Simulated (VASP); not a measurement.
The system is Zn2Cl.

```
Zn Cl
1.0
     2.33954    1.35073    3.71052
    -2.33954    1.35073    3.71052
     0.00000   -2.70147    3.71052
Zn Cl
2 1
Cartesian
  0.0000 0.0000 7.6462
  0.0000 0.0000 4.1926
  0.0000 0.0000 2.2750
```

The cell was generated, and may not be a known phase.

```yaml
Program: VASP 6.6.1
Task: relaxation of cell and atoms
Functional: PBE
Potentials_or_basis: VASP PAW PBE potentials, release 64 (Zn, Cl)
Cutoff: 500 eV
k_mesh: 5 × 5 × 5
Occupations: gaussian, width 0.2 eV
Spin: no spin polarisation
```

At the start: pressure 11.5 GPa; volume 23.45 Å³/atom.

Where does the relaxation end?

Over 12 steps the energy falls by 472.4 meV/atom and the volume is 24.89 Å³/atom (+6.1 %); space group R3m (No. 160, to 0.1 Å) before and after.

Step by step:
```csv
step,energy change (eV),largest force (eV/Å),pressure (GPa),volume (Å³)
1,0.0000,6.2654,11.53,70.35
2,-1.1045,0.3408,-3.17,87.98
3,-1.1791,0.3500,-1.03,79.38
4,-1.1756,0.3936,-1.99,81.96
5,-1.1812,0.3625,-1.56,80.71
6,-1.1816,0.3533,-1.49,80.48
7,-1.2550,0.3092,-0.98,78.05
8,-1.3744,0.1071,1.64,70.73
9,-1.4109,0.0846,0.78,72.71
10,-1.4142,0.1092,0.43,73.70
11,-1.4143,0.1058,0.50,73.56
12,-1.4172,0.0667,-0.03,74.68
```

Final structure:
```yaml
crystal:
  lattice:
    - [2.15433, 1.24381, 4.64488]
    - [-2.15433, 1.24381, 4.64488]
    - [0.00000, -2.48761, 4.64488]
  atoms:
    - { symbol: Zn, position: [0.69338, 0.69338, 0.69338] }
    - { symbol: Zn, position: [0.38808, 0.38808, 0.38808] }
    - { symbol: Cl, position: [0.18646, 0.18646, 0.18646] }
```

Caveat: the relaxation stopped at a loose force limit of 0.08 eV/Å, so its end isn't a converged minimum.

The PBE cell relaxation behind this (3 atoms in its input) took 3.5 min of wall time on one MPI rank of Intel Xeon 8481C. Command: `mpirun -np 1 vasp_std > vasp.out`. The host was shared with other jobs.
